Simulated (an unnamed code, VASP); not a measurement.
## Two plane-wave programs on VN2

```
V N
1.0
    -2.15075    2.15075    2.49135
     2.15075   -2.15075    2.49135
     2.15075    2.15075   -2.49135
V N
2 4
Direct
  0.25000 0.25000 0.00000
  0.75000 0.75000 0.00000
  0.11510 0.61510 0.73020
  0.61510 0.88490 0.50000
  0.88490 0.38490 0.26980
  0.38490 0.11510 0.50000
```

Alike in both runs: task electric field gradients; functional PBE; k mesh 11 × 11 × 11; occupations fermi-dirac, width 0.05 eV; collinear spin.

|  | VASP | unnamed code |
| --- | --- | --- |
| version | VASP 6.6.1 | unnamed code |
| potentials or method | VASP PAW PBE potentials, release 64 (V_sv, N) | plane-wave PAW, scalar-relativistic |
| plane-wave cutoff (eV) | 520 | 420 |
| valence electrons in the cell | 46 | 46 |

```tsv
	VASP	unnamed code	unnamed code less VASP
pressure (GPa)	-0.2	-0.9	-0.72
traceless stress, the component that is largest in VASP (GPa)	-0.93	-0.81	+0.120
rms of the force components (eV/Å)	0.174	0.194	+0.0202
net moment per atom (μB)	0.00	0.00	0.000
size of Vzz on the site where it differs most (V/Å²)	46.0	51.2	+5.18
```

Atom by atom the forces differ by 0.020 eV/Å (rms over components). The unnamed code's warnings: seeded moment not kept.

Cost of the runs:

|  | VASP | unnamed code |
| --- | --- | --- |
| wall time | not given | 63 s |
| run on | 2 cores (one MPI rank each) | 1 thread |
| processor | Intel Xeon Platinum 8488C (Sapphire Rapids) | Arm Neoverse N1 |
| launch command | `mpirun -np 2 vasp_std > vasp.out` | `dft run input.yaml --threads 1 --pin off --max-ram 3072MiB --backend cpu --events-out ev --progress --plain --runs-dir out` |

Each time is that of a single run on a host shared with other jobs, which can slow it. A time includes anything else that the run computed. The unnamed code was a development build.
